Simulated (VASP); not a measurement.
A run of VASP 6.6.1 is set up as follows.

INCAR

```
PREC     = Accurate       # precision mode
ENCUT    = 520            # plane-wave cutoff, eV
EDIFF    = 1E-7           # SCF threshold, eV
ISMEAR   = 0              # smearing method
SIGMA    = 0.1            # smearing width, eV
LREAL    = F              # projectors in reciprocal space
LASPH    = T              # aspherical terms in the spheres
NELM     = 100            # most SCF steps
ALGO     = Normal         # electronic algorithm
ISIF     = 2              # what is computed and relaxed
LWAVE    = F              # write WAVECAR
LCHARG   = T              # write CHGCAR
GGA      = PE             # functional
LELF     = T              # ELF
LVHAR    = T            
NBANDS   = 19             # bands
```

KPOINTS

```
regular mesh
0
Gamma
  12 8 4
```

Contents of POSCAR:

```
SbS
1.0
    3.8694400000      0.0000000000      0.0000000000
    0.0508200000      5.0076330000      0.0000000000
    0.3726850000      1.0961060000     10.2975750000
Sb S
2 2
Direct
    0.2690680000      0.8076340000      0.4213060000
    0.7309320000      0.1923660000      0.5786940000
    0.7614900000      0.4245090000      0.3616560000
    0.2385100000      0.5754910000      0.6383440000
```

Potentials or basis: VASP PAW PBE potentials, release 64 (Sb, S).

Run with:

```bash
$ cat potpaw_PBE.64/Sb/POTCAR potpaw_PBE.64/S/POTCAR > POTCAR
$ mpirun -np 1 vasp_std > vasp.out
```

Estimate the pressure.

-0.1 GPa.

Predict the largest force.

0.104 eV/Å.

Forces on the atoms (eV/Å):
```
Sb  -0.082  0.035 -0.008
Sb   0.082 -0.035  0.008
S    0.045  0.061  0.071
S   -0.045 -0.061 -0.071
```

Timing: the PBE single point behind this (4 atoms in its input) took 13 min on one MPI rank of Intel Xeon 6975P-C (Granite Rapids). The host was shared with other jobs, which can slow a run.
